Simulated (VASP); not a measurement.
Crystal: MgW.

```
CELL_PARAMETERS angstrom
2.53605 0.00000 0.00000
0.00000 2.53605 0.00000
0.00000 0.00000 5.12935
ATOMIC_POSITIONS crystal
Mg 0.50000 0.50000 0.50000
W 0.50000 0.50000 0.00000
```

The cell was generated, and may not be a known phase.

| Item | Value |
| --- | --- |
| Program | VASP 6.6.1 |
| Task | relaxation of cell and atoms |
| Functional | PBE |
| Potentials or basis | VASP PAW PBE potentials, release 64 (Mg, W_sv) |
| Cutoff | 600 eV |
| k mesh | 8 × 8 × 4 |
| Occupations | gaussian, width 0.2 eV |
| Spin | no spin polarisation |

At the start: pressure 26.1 GPa; volume 16.49 Å³/atom.

Task: Where does the relaxation end?

Result: Over 7 steps the energy falls by 222.4 meV/atom and the volume is 19.58 Å³/atom (+18.7 %); space group P4/mmm (No. 123, to 0.1 Å) before and after.

Step by step:
```csv
step,energy change (eV),largest force (eV/Å),pressure (GPa),volume (Å³)
1,0.0000,0.0000,26.13,32.99
2,0.0008,0.0000,-13.60,47.54
3,-0.4417,0.0000,-0.38,39.35
4,-0.4422,0.0000,0.13,39.15
5,-0.4421,0.0000,0.48,39.02
6,-0.4437,0.0000,0.07,39.24
7,-0.4447,0.0000,0.21,39.16
```

Final structure:
```cif
data_structure
_symmetry_space_group_name_H-M 'P 1'
_symmetry_Int_Tables_number 1
_cell_length_a 2.6945
_cell_length_b 2.6945
_cell_length_c 5.3929
_cell_angle_alpha 90.000
_cell_angle_beta 90.000
_cell_angle_gamma 90.000
_cell_volume 39.16
loop_
_atom_site_label
_atom_site_type_symbol
_atom_site_fract_x
_atom_site_fract_y
_atom_site_fract_z
_atom_site_occupancy
Mg1 Mg 0.50000 0.50000 0.50000 1
W1 W 0.50000 0.50000 0.00000 1
```

Caveat: the volume moved by over 15 % at a fixed basis, so the end points are rough.

Timing: the PBE cell relaxation behind this (2 atoms in its input) needed 92 s of wall time on one MPI rank of Intel Xeon 8481C. The command was `mpirun -np 1 vasp_std > vasp.out`. The host was shared with other jobs, which can slow a run.
